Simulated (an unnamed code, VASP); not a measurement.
# One calculation of ScAl3As4, two programs

```
CELL_PARAMETERS angstrom
4.84953 0.00000 0.00000
-2.42477 4.19982 0.00000
0.00000 0.00000 9.70503
ATOMIC_POSITIONS crystal
Sc 0.00000 0.00000 0.00000
Al 0.33333 0.66667 0.00000
Al 0.66667 0.33333 0.00000
Al 0.00000 0.00000 0.50000
As 0.33333 0.66667 0.50000
As 0.66667 0.33333 0.50000
As 0.00000 0.00000 0.74474
As 0.00000 0.00000 0.25526
```

Alike in both runs: functional PBE; k mesh 4 × 4 × 2; occupations gaussian, width 0.2 eV; no spin polarisation.

The unnamed code relaxed the structure, and its values are those at the end. VASP's run is a single point on that final structure, the one shown.

|  | VASP | unnamed code |
| --- | --- | --- |
| version | VASP 6.6.1 | unnamed code |
| potentials or method | VASP PAW PBE potentials, release 64 (Sc_sv, Al, As) | scalar-relativistic, plane waves, PAW |
| plane-wave cutoff (eV) | 500 | 420 |
| valence electrons in the cell | 40 | 80 |

|  | VASP | unnamed code | unnamed code less VASP |
| --- | --- | --- | --- |
| gap on the k mesh at the Fermi level (eV) | none | none | - |
| pressure (GPa) | 0.2 | 0.1 | -0.07 |

A gap of «none» marks a metal or a gap that the smearing closes. VASP's potentials hold 40 valence electrons a cell and the unnamed code's 80, so a difference there can come from the potentials and not from the codes.

The k mesh is coarse, so the values compare programs but aren't converged.

How long it took:

- unnamed code: 68 s of wall time on 1 thread of an Arm Neoverse N1, started by `dft run input.yaml --threads 1 --pin off --max-ram 2560MiB --backend cpu --events-out ev --progress --plain --runs-dir out`.

Each run was timed once on a shared host, so it is rough. The unnamed code's time covers its whole relaxation, of 7 steps. The unnamed code was a development build.
